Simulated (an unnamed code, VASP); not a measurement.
**One calculation of SnO, two programs**

Contents of INCAR:

```
PREC     = Accurate       # precision mode
ENCUT    = 1340           # plane-wave cutoff, eV
EDIFF    = 1E-6           # SCF threshold, eV
ISMEAR   = -1             # smearing method
SIGMA    = 0.02           # smearing width, eV
LREAL    = False          # projectors in reciprocal space
LASPH    = True           # aspherical terms in the spheres
NELM     = 120            # most SCF steps
ALGO     = Normal         # electronic algorithm
ISIF     = 2              # what is computed and relaxed
LWAVE    = False          # write WAVECAR
LCHARG   = False          # write CHGCAR
GGA      = PE             # functional
NBANDS   = 28             # bands
GGA_COMPAT= False
```

Contents of KPOINTS:

```
Automatic mesh
0
Gamma
  6 6 6
```

The input POSCAR:

```
SnO
1.0
    3.7925880617      0.0000000000      0.0000000000
    0.0000000000      3.7925880617      0.0000000000
    0.0000000000      0.0000000000      4.7583872278
Sn O
2 2
Direct
    0.0000000000      0.5000000000      0.2410331232
    0.5000000000      0.0000000000      0.7589668768
    0.5000000000      0.5000000000      0.0000000000
    0.0000000000      0.0000000000      0.0000000000
```

Input for the unnamed code:

```yaml
crystal:
  lattice:
    - [3.7925880617, 0.0, 0.0]
    - [0.0, 3.7925880617, 0.0]
    - [0.0, 0.0, 4.7583872278]
  atoms:
    - { symbol: Sn, position: [0.0, 0.5, 0.2410331232] }
    - { symbol: Sn, position: [0.5, 0.0, 0.7589668768] }
    - { symbol: O, position: [0.5, 0.5, 0.0] }
    - { symbol: O, position: [0.0, 0.0, 0.0] }
kpoints:
  mp_grid: { grid: [6, 6, 6] }
  band_path:
    path:
      - [0.0, 0.0, 0.0]
      - [0.0, 0.5, 0.0]
      - [0.5, 0.5, 0.0]
      - [0.0, 0.0, 0.5]
      - [0.0, 0.5, 0.5]
      - [0.5, 0.5, 0.5]
      - [-0.057292, -0.057292, 0.0]
    npoints: 1
hamiltonian:
  xc: pbe
scf:
  occupations: { method: fermi_dirac, width: 0.02 }
  n_extra_bands: 5
output:
  forces: true
  stress: true
  eigenvalues: true
```

Alike in both runs: task single point; functional PBE; k mesh 6 × 6 × 6; occupations fermi-dirac, width 0.02 eV; no spin polarisation.

|  | VASP | unnamed code |
| --- | --- | --- |
| version | VASP 6.6.1 | unnamed code |
| potentials or method | VASP PAW PBE potentials, release 64 (Sn_d, O_h) | plane waves, PAW |
| plane-wave cutoff (eV) | 1340 | 420 |
| valence electrons in the cell | 40 | 40 |

The unnamed code gave:

```
pressure (GPa)                                                : 5.4
traceless stress, the component that is largest in VASP (GPa) : -0.62
rms of the force components (eV/Å)                            : 0.202
```

What did VASP give for the same quantities?

Pressure (GPa): 5.6; traceless stress, the component that is largest in VASP (GPa): -0.60; rms of the force components (eV/Å): 0.234.

Atom by atom the forces differ by 0.032 eV/Å (rms over components).

Time and hardware:

- unnamed code: 2 s of wall time on 2 threads of an AMD EPYC 7R13 (Zen 3), started by `dft run input.yaml --threads 2 --pin off --max-ram 29491MiB --backend cpu --events-out ev --progress --plain --runs-dir out`.

Each run was timed once on a host shared with other jobs, which can slow it. A time includes anything else that the run computed. The unnamed code was a development build.
